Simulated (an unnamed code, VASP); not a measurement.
AlP in VASP and in the unnamed code

INCAR

```
ALGO     = Normal         # electronic algorithm
EDIFF    = 1E-8           # SCF threshold, eV
ENCUT    = 400            # plane-wave cutoff, eV
GGA      = PE             # functional
GGA_COMPAT= False        
ISIF     = 2              # what is computed and relaxed
ISMEAR   = -1             # smearing method
LASPH    = True           # aspherical terms in the spheres
LCHARG   = False          # write CHGCAR
LEFG     = True         
LREAL    = False          # projectors in reciprocal space
LWAVE    = False          # write WAVECAR
NBANDS   = 11             # bands
NELM     = 120            # most SCF steps
PREC     = Accurate       # precision mode
SIGMA    = 0.03           # smearing width, eV
```

KPOINTS

```
k-points
0
Gamma
  12 12 12
```

File POSCAR:

```
AlP
1.0
    0.0000000000      2.7255000000      2.7255000000
    2.7255000000      0.0000000000      2.7255000000
    2.7255000000      2.7255000000      0.0000000000
Al P
1 1
Direct
    0.0000000000      0.0000000000      0.0000000000
    0.7500000000      0.7500000000      0.7500000000
```

Input for the unnamed code:

```yaml
crystal:
  lattice:
    - [0.0, 2.7255, 2.7255]
    - [2.7255, 0.0, 2.7255]
    - [2.7255, 2.7255, 0.0]
  atoms:
    - { symbol: Al, position: [0.0, 0.0, 0.0] }
    - { symbol: P, position: [0.75, 0.75, 0.75] }
kpoints:
  mp_grid: { grid: [12, 12, 12] }
  band_path:
    path:
      - [0.0, 0.0, 0.0]
      - [-0.5, -0.5, 0.0]
      - [-0.375, -0.375, 0.25]
      - [-0.375, 0.0, 0.375]
      - [0.0, 0.0, 0.0]
      - [0.0, 0.0, 0.5]
      - [-0.5, -0.25, 0.25]
      - [-0.5, -0.5, 0.0]
    npoints: 8
scf:
  occupations: { method: fermi_dirac, width: 0.03 }
hamiltonian:
  xc: pbe
  pseudopotentials: { kind: paw }
output:
  forces: true
  stress: true
  eigenvalues: true
  efg: { contact_densities: true }
  populations: true
  bader: true
  dos: { projected: true, de: 0.2, e_range: [-14, 8] }
```

Alike in both runs: task electric field gradients; functional PBE; k mesh 12 × 12 × 12; occupations fermi-dirac, width 0.03 eV; no spin polarisation.

|  | VASP | unnamed code |
| --- | --- | --- |
| version | VASP 6.6.1 | unnamed code |
| potentials or method | VASP PAW PBE potentials, release 64 (Al, P) | PAW with the unnamed code's default frozen-core files, scalar-relativistic |
| plane-wave cutoff (eV) | 400 | 420 |
| valence electrons in the cell | 8 | 8 |

|  | VASP | unnamed code | unnamed code less VASP |
| --- | --- | --- | --- |
| gap on the k mesh at the Fermi level (eV) | 1.57 | 1.57 | +0.002 |
| pressure (GPa) | 2.6 | 2.7 | +0.10 |
